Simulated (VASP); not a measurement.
A run of VASP 6.6.1 is set up as follows.

The input INCAR:

```
PREC = Accurate
ENCUT = 520
EDIFF = 1E-7
ISMEAR = 0
SIGMA = 0.01
LREAL = F
LASPH = T
NELM = 60
ALGO = Normal
ISIF = 2
LWAVE = F
LCHARG = F
GGA = PE
NBANDS = 18
```

Contents of KPOINTS:

```
Automatic mesh
0
Gamma
  6 6 6
```

Contents of POSCAR:

```
Li2IF
1.0
    1.8472517577      1.0665112995      5.7047729727
   -1.8472517577      1.0665112995      5.7047729727
    0.0000000000     -2.1330225991      5.7047729727
F I Li
1 1 2
Direct
    1.0000000000      0.0000000000      0.0000000000
    0.5000000000      0.5000000000      0.5000000000
    0.2712904828      0.2712904828      0.2712904828
    0.7287095172      0.7287095172      0.7287095172
```

Potentials or basis: VASP PAW PBE potentials, release 64 (F, I, Li_sv).

Launch:

```sh
$ cat potpaw_PBE.64/F/POTCAR potpaw_PBE.64/I/POTCAR potpaw_PBE.64/Li_sv/POTCAR > POTCAR
$ mpirun -np 1 vasp_std > vasp.out
```

(1) Predict the largest force.

(2) What does it give for the band gap on the k mesh?

Answers

(1) 0.087 eV/Å.

(2) 1.92 eV.

Caveat: spin-orbit coupling is left out, which moves the levels of the heavy elements.

Run time: the PBE single point behind this (4 atoms in its input) needed 3.1 min of wall time on one MPI rank of Intel Xeon Platinum 8259CL (Skylake/Cascade Lake). The host was shared with other jobs.
